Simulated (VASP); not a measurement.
# Zn2CdSe3 (P1) in VASP: relaxation of cell and atoms with PBE

Aim: the relaxation of cell and atoms of Zn2CdSe3 with PBE.

All numbers are computed with VASP 6.6.1; they aren't measurements. Logs are shortened: lines on timing, memory, paths and dates and some standing lists are left out, and cuts for length are marked.

### Step 1. The cell of the first run

The typed cell holds 12 atoms: a = 4.127 Å, b = 4.228 Å, c = 20.516 Å, α = 89.66°, β = 89.06°, γ = 120.61°.

### Step 2. Relaxation of cell and atoms, PBE

Contents of INCAR:

```
SYSTEM = Zn2CdSe3
  PREC = Accurate
  ENCUT = 500
  EDIFF = 1E-7
  ISMEAR = 0
  SIGMA = 0.1
  LREAL = .FALSE.
  LASPH = .TRUE.
  NELM = 120
  ALGO = Normal
  ISIF = 3
  LWAVE = .FALSE.
  LCHARG = .FALSE.
  GGA = PE
  IBRION = 2
  NSW = 80
  EDIFFG = -0.025
  GGA_COMPAT = .FALSE.
  NELMIN = 4
```

Contents of KPOINTS:

```
Automatic mesh
0
G
  6 6 1
  0 0 0
```

Contents of POSCAR:

```
Zn2CdSe3
1.0
    4.1264841502     -0.0512689813      0.0342109859
   -2.1076423153      3.6648167933      0.0123161290
    0.1696346200      0.1684553774     20.5142015389
Zn Cd Se
4 2 6
Direct
    0.3286333789      0.6585826774      0.9967994891
    0.3326894170      0.6530439550      0.3393415154
    0.6669521000      0.3565331549      0.5019234821
    0.6490498793      0.3325911547      0.8376992397
    0.3428442024      0.6629351626      0.6707838695
    0.6647320131      0.3334357378      0.1710719286
    0.3186828857      0.6552533094      0.1163951603
    0.3419865780      0.6680185164      0.4575107413
    0.3244764276      0.6479919064      0.7969612445
    0.6669329272      0.3407139841      0.3001484402
    0.6923031174      0.3487455022      0.6193843855
    0.6707170734      0.3421549392      0.9619805037
```

Potentials or basis: VASP PAW PBE potentials, release 64 (Zn, Cd, Se).

Started as:

```
cat potpaw_PBE.64/Zn/POTCAR potpaw_PBE.64/Cd/POTCAR potpaw_PBE.64/Se/POTCAR > POTCAR
mpirun -np 1 vasp_std > vasp.out
```

OUTCAR:

```text
SYSTEM = Zn2CdSe3
   PREC = Accurate
   ENCUT = 500
   EDIFF = 1E-7
   ISMEAR = 0
   LREAL = .FALSE.
   LASPH = .TRUE.
   NELM = 120
   ISIF = 3
   GGA = PE
   IBRION = 2
   NSW = 80
   EDIFFG = -0.025
   NELMIN = 4

 ion  position               nearest neighbor table
   1  0.329  0.659  0.997-   7 2.45  12 2.46  12 2.49  12 2.58
   2  0.333  0.653  0.339-   8 2.43  10 2.47  10 2.52  10 2.62
   3  0.667  0.357  0.502-  11 2.41   8 2.49   8 2.55   8 2.68
   4  0.649  0.333  0.838-   9 2.47   9 2.52  12 2.55   9 2.64
   5  0.343  0.663  0.671-  11 2.56   9 2.59  11 2.62  11 2.69
   6  0.665  0.333  0.171-   7 2.56  10 2.65   7 2.68   7 2.73
   7  0.319  0.655  0.116-   1 2.45   6 2.56   6 2.68   6 2.73
   8  0.342  0.668  0.458-   2 2.43   3 2.49   3 2.55   3 2.68
   9  0.324  0.648  0.797-   4 2.47   4 2.52   5 2.59   4 2.64
  10  0.667  0.341  0.300-   2 2.47   2 2.52   2 2.62   6 2.65
  11  0.692  0.349  0.619-   3 2.41   5 2.56   5 2.62   5 2.69
  12  0.671  0.342  0.962-   1 2.46   1 2.49   4 2.55   1 2.58

  LATTYP: Found a triclinic cell.
 ALAT       =     4.1395186817
 B/A-ratio  =     1.0212949595
 C/A-ratio  =     4.9560338007
 COS(alpha) =     0.0059087502
 COS(beta)  =     0.0224393367
 COS(gamma) =     0.5136172370

  Lattice vectors:

 A1 = (   2.0188418349,   3.6135478120,   0.0465271149)
 A2 = (  -2.1076423153,   3.6648167933,   0.0123161290)
 A3 = (   0.1696346200,   0.1684553774,  20.5142015389)

Analysis of symmetry for initial positions (statically):
=====================================================================
 Subroutine PRICEL returns:
 Original cell was already a primitive cell.

 Routine SETGRP: Setting up the symmetry group for a
 triclinic supercell.

 Subroutine GETGRP returns: Found  1 space group operations
 (whereof  1 operations were pure point group operations)
 out of a pool of  2 trial point group operations.

The static configuration has the point symmetry C_1 .

Analysis of symmetry for dynamics (positions and initial velocities):
=====================================================================
 Subroutine PRICEL returns:
 Original cell was already a primitive cell.

 Routine SETGRP: Setting up the symmetry group for a
 triclinic supercell.

 Subroutine GETGRP returns: Found  1 space group operations
 (whereof  1 operations were pure point group operations)
 out of a pool of  2 trial point group operations.

The dynamic configuration has the point symmetry C_1 .

 Subroutine INISYM returns: Found  1 space group operations
 (whereof  1 operations are pure point group operations),
 and found     1 'primitive' translations

----------------------------------------------------------------------------------------

                                     Primitive cell

  volume of cell :     307.9736

  direct lattice vectors                    reciprocal lattice vectors
     4.126484150 -0.051268981  0.034210986     0.244107694  0.140397404 -0.003171452
    -2.107642315  3.664816793  0.012316129     0.003433753  0.274847374 -0.002285344
     0.169634620  0.168455377 20.514201539    -0.000409153 -0.000399147  0.048753379

  length of vectors
     4.126944432  4.227669564 20.515594505     0.281620410  0.274878323  0.048756730

  position of ions in fractional coordinates (direct lattice)
     0.328633379  0.658582677  0.996799489
     0.332689417  0.653043955  0.339341515
     0.666952100  0.356533155  0.501923482
     0.649049879  0.332591155  0.837699240
     0.342844202  0.662935163  0.670783869
     0.664732013  0.333435738  0.171071929
     0.318682886  0.655253309  0.116395160
     0.341986578  0.668018516  0.457510741
     0.324476428  0.647991906  0.796961244
     0.666932927  0.340713984  0.300148440
     0.692303117  0.348745502  0.619384385
     0.670717073  0.342154939  0.961980504

  ion indices of the primitive-cell ions
   primitive index   ion index
                 1           1
                 2           2
                 3           3
                 4           4
                 5           5
                 6           6
                 7           7
                 8           8
                 9           9
                10          10
                11          11
                12          12

----------------------------------------------------------------------------------------

 KPOINTS: Automatic mesh

Automatic generation of k-mesh.
 Grid dimensions read from file:
 generate k-points for:    6    6    1

 Generating k-lattice:

  Cartesian coordinates                     Fractional coordinates (reciprocal lattice)
     0.040684616  0.023399567 -0.000528575     0.166666667 -0.000000000  0.000000000
     0.000572292  0.045807896 -0.000380891     0.000000000  0.166666667 -0.000000000
    -0.000409153 -0.000399147  0.048753379     0.000000000  0.000000000  1.000000000

  Length of vectors
     0.046936735  0.045813054  0.048756730

  Shift w.r.t. Gamma in fractional coordinates (k-lattice)
     0.000000000  0.000000000  0.000000000

 Subroutine IBZKPT returns following result:
 ===========================================

 Found     20 irreducible k-points:

 Following reciprocal coordinates:
            Coordinates               Weight
  0.000000  0.000000  0.000000      1.000000
  0.166667 -0.000000 -0.000000      2.000000
  0.333333 -0.000000  0.000000      2.000000
  0.500000 -0.000000  0.000000      1.000000
 -0.000000  0.166667  0.000000      2.000000
  0.166667  0.166667  0.000000      2.000000
[... 12 lines left out ...]
  0.333333  0.500000 -0.000000      2.000000
  0.500000  0.500000 -0.000000      1.000000
   k-points           NKPTS =     20   k-points in BZ     NKDIM =     20   number of bands    NBANDS=     64
   number of dos      NEDOS =    301   number of ions     NIONS =     12
   total plane-waves  NPLWV = 144000
   dimension x,y,z NGX =    30 NGY =   32 NGZ =  150
   dimension x,y,z NGXF=    60 NGYF=   64 NGZF=  300
   ions per type =               4   2   6
   NGX,Y,Z   is equivalent  to a cutoff of  12.08, 12.58, 12.16 a.u.
   NGXF,Y,Z  is equivalent  to a cutoff of  24.17, 25.17, 24.31 a.u.
 SYSTEM =  Zn2CdSe3
   PREC   = accura    normal or accurate (medium, high low for compatibility)
   ISTART =      0    job   : 0-new  1-cont  2-samecut
   ICHARG =      2    charge: 1-file 2-atom 10-const
   ISPIN  =      1    spin polarized calculation?
   LNONCOLLINEAR =      F non collinear calculations
   LSORBIT =      F    spin-orbit coupling
   LASPH  =      T    aspherical Exc in radial PAW
   ENCUT  =  500.0 eV  36.75 Ry    6.06 a.u.   7.52  7.71 37.40*2*pi/ulx,y,z
   NELM   =    120;   NELMIN=  4; NELMDL= -5     # of ELM steps
   EDIFF  = 0.1E-06   stopping-criterion for ELM
   LREAL  =      F    real-space projection
   EDIFFG = -.3E-01   stopping-criterion for IOM
   NSW    =     80    number of steps for IOM
   IBRION =      2    ionic relax: 0-MD 1-quasi-New 2-CG
   NFREE  =      1    steps in history (QN), initial steepest desc. (CG)
   ISIF   =      3    stress and relaxation
   ISYM   =      2    0-nonsym 1-usesym 2-fastsym
   POTIM  = 0.5000    time-step for ionic-motion
   TEBEG  =    0.0;   TEEND  =   0.0 temperature during run
   PSTRESS=    0.0 pullay stress
   NELECT =     108.0000    total number of electrons
   NUPDOWN=      -1.0000    fix difference up-down
   EMIN   =  10.00;   EMAX   =-10.00  energy-range for DOS
   EFERMI =   0.00;   METHOD = LEGACY
   ISMEAR =     0;   SIGMA  =   0.10  broadening in eV -4-tet -1-fermi 0-gaus
   EFERMI_NEDOS =   21; number of points for ismear=-14 and -15
   IALGO  =     38    algorithm
   IMIX   =      4    mixing-type and parameters
     AMIX     =   0.40;   BMIX     =  1.00
     AMIX_MAG =   1.60;   BMIX_MAG =  1.00
  volume/ion in A,a.u.               =      25.66       173.19
  Fermi-wavevector in a.u.,A,eV,Ry     =   1.154458  2.181610 18.133492  1.332774
  Thomas-Fermi vector in A             =   2.291095
   LORBIT       =      0    0 simple, 1 ext, 2 COOP (PROOUT), +10 PAW based schemes
   GGA     = PE    functional components
   LHFCALC =     F    Hartree Fock is set to
   AEXX    =    0.0000 exact exchange contribution
   IVDW    =     0    specifies the selected vdW correction
   LEPSILON=     F    determine dielectric tensor
   LRPA    =     F    only Hartree local field effects (RPA)
 conjugate gradient relaxation of ions
 non-spin polarized calculation
 Gauss-broadening in eV      SIGMA  =   0.10
  energy-cutoff  :      500.00
  volume of cell :      307.97
 maximum number of plane-waves:      7869
   NGX = 15   NGY = 15   NGZ = 75

--------------------------------------- Ionic step        1  -------------------------------------------

 number of electron     108.0000006 magnetization

 Free energy of the ion-electron system (eV)
  ---------------------------------------------------
  ext. energy  EPLUGINS =         0.00000000
  ---------------------------------------------------
  free energy    TOTEN  =       -34.56524978 eV

  energy without entropy =      -34.56524946  energy(sigma->0) =      -34.56524962

------------------------ aborting loop because EDIFF is reached ----------------------------------------

  FORCE on cell =-STRESS in cart. coord.  units (eV):
  Direction    XX          YY          ZZ          XY          YZ          ZX
  --------------------------------------------------------------------------------------
  -------------------------------------------------------------------------------------
  Total        2.3043272     -2.6083011      2.2249816      1.5462665     -0.5107272     -0.5232885
  in kB       11.9878498    -13.5692195     11.5750687      8.0441746     -2.6569669     -2.7223148
  external PRESSURE =       3.3312330 kB  Pullay stress =       0.0000000 kB
[... 119 lines left out ...]
  FREE ENERGIE OF THE ION-ELECTRON SYSTEM (eV)
  ---------------------------------------------------
  free  energy   TOTEN  =       -34.7574720489 eV

  energy  without entropy=      -34.7574718602  energy(sigma->0) =      -34.75747195

[... ionic steps 4 to 9 ...]

--------------------------------------- Ionic step       10  -------------------------------------------

 number of electron     108.0000013 magnetization

------------------------ aborting loop because EDIFF is reached ----------------------------------------

  FORCE on cell =-STRESS in cart. coord.  units (eV):
  Direction    XX          YY          ZZ          XY          YZ          ZX
  --------------------------------------------------------------------------------------
  -------------------------------------------------------------------------------------
  Total        0.0140260      0.0685382      0.0263039     -0.0250185     -0.0082384     -0.0070554
  in kB        0.0730166      0.3567959      0.1369328     -0.1302414     -0.0428877     -0.0367287
  external PRESSURE =       0.1889151 kB  Pullay stress =       0.0000000 kB
[... 77 lines left out ...]
  energy  without entropy=      -34.7994662390  energy(sigma->0) =      -34.79946625

--------------------------------------- Ionic step       12  -------------------------------------------

 number of electron     108.0000015 magnetization

 Free energy of the ion-electron system (eV)
  ---------------------------------------------------
  ext. energy  EPLUGINS =         0.00000000
  ---------------------------------------------------
  free energy    TOTEN  =       -34.79982558 eV

  energy without entropy =      -34.79982557  energy(sigma->0) =      -34.79982557

 E-fermi :   1.4964     XC(G=0):  -8.9586

 val. band max:        1.1372580116   @ k =   0.0000   0.0000   0.0000
 cond. band min:       1.8470509529   @ k =   0.0000   0.0000   0.0000
 fundamental gap:      0.7097929414
 Fermi energy:         1.4963612922

 k-point     1 :       0.0000    0.0000    0.0000
  band No.  band energies     occupation
      1     -11.7843      2.00000
      2     -11.7298      2.00000
      3     -11.5107      2.00000
      4     -11.3809      2.00000
      5     -11.1980      2.00000
      6     -11.1208      2.00000
[... 1368 lines left out ...]
  FREE ENERGIE OF THE ION-ELECTRON SYSTEM (eV)
  ---------------------------------------------------
  free  energy   TOTEN  =       -34.7998255803 eV

  energy  without entropy=      -34.7998255658  energy(sigma->0) =      -34.79982557

 reached required accuracy - stopping structural energy minimisation
```

It took 87 min on 1 thread of Intel Xeon Platinum 8259CL at 2.50GHz (Skylake/Cascade Lake), shared host; peak memory 0.59 GiB.

What came out:

```
Free energy                           : -34.7998 eV
Relaxed volume                        : 25.67 Å³/atom
Relaxed cell                          : a = 4.154 Å, b = 4.152 Å, c = 20.603 Å, α = 90.03°, β = 90.06°, γ = 119.91°
Space group after relaxing (to 0.1 Å) : Cmc2_1 (No. 36)
Energy gained by relaxing             : 19.5 meV/atom
Ionic steps                           : 12
Pressure after relaxing               : 0.0 GPa
Largest force after relaxing          : 0.022 eV/Å
Band gap on the k mesh                : 0.71 eV
```

Forces on the atoms (eV/Å):
```
Zn  -0.002 -0.007  0.004
Zn  -0.004  0.006 -0.009
Zn   0.008 -0.016  0.003
Zn   0.010  0.007  0.005
Cd  -0.013 -0.011 -0.014
Cd  -0.005  0.009  0.002
Se   0.013 -0.002  0.014
Se   0.005 -0.011 -0.007
Se   0.010  0.012  0.000
Se   0.000  0.009 -0.005
Se  -0.019  0.006 -0.004
Se  -0.003 -0.002  0.009
```

Step by step:
```csv
step,energy change (eV),largest force (eV/Å),pressure (GPa),volume (Å³)
1,0.0000,0.7190,0.33,307.97
2,-0.1732,0.3713,-0.34,310.30
3,-0.1922,0.2612,-0.54,311.35
4,-0.2181,0.1706,0.10,307.44
5,-0.2198,0.1420,0.32,306.20
6,-0.2294,0.0893,0.06,307.62
7,-0.2305,0.0787,-0.06,308.33
8,-0.2329,0.0464,-0.03,308.09
9,-0.2333,0.0531,-0.01,307.92
10,-0.2341,0.0343,0.02,307.77
11,-0.2342,0.0342,0.03,307.71
12,-0.2346,0.0219,-0.02,308.01
```

Final structure:
```
Zn Cd Se
1.0
     4.15406    0.00429   -0.00216
    -2.07397    3.59677   -0.00066
    -0.00972   -0.01345   20.60251
Zn Cd Se
4 2 6
Direct
  0.33082 0.66563 0.99735
  0.33375 0.66493 0.33899
  0.67194 0.34402 0.49783
  0.65709 0.32625 0.83857
  0.34733 0.67173 0.67074
  0.66033 0.32864 0.17045
  0.32616 0.66229 0.11780
  0.33779 0.67611 0.45989
  0.32446 0.66006 0.80033
  0.66658 0.33114 0.30040
  0.67996 0.33770 0.61826
  0.66380 0.33148 0.95939
```

Caveat: semilocal functionals underestimate gaps, and a narrow one can read as zero.
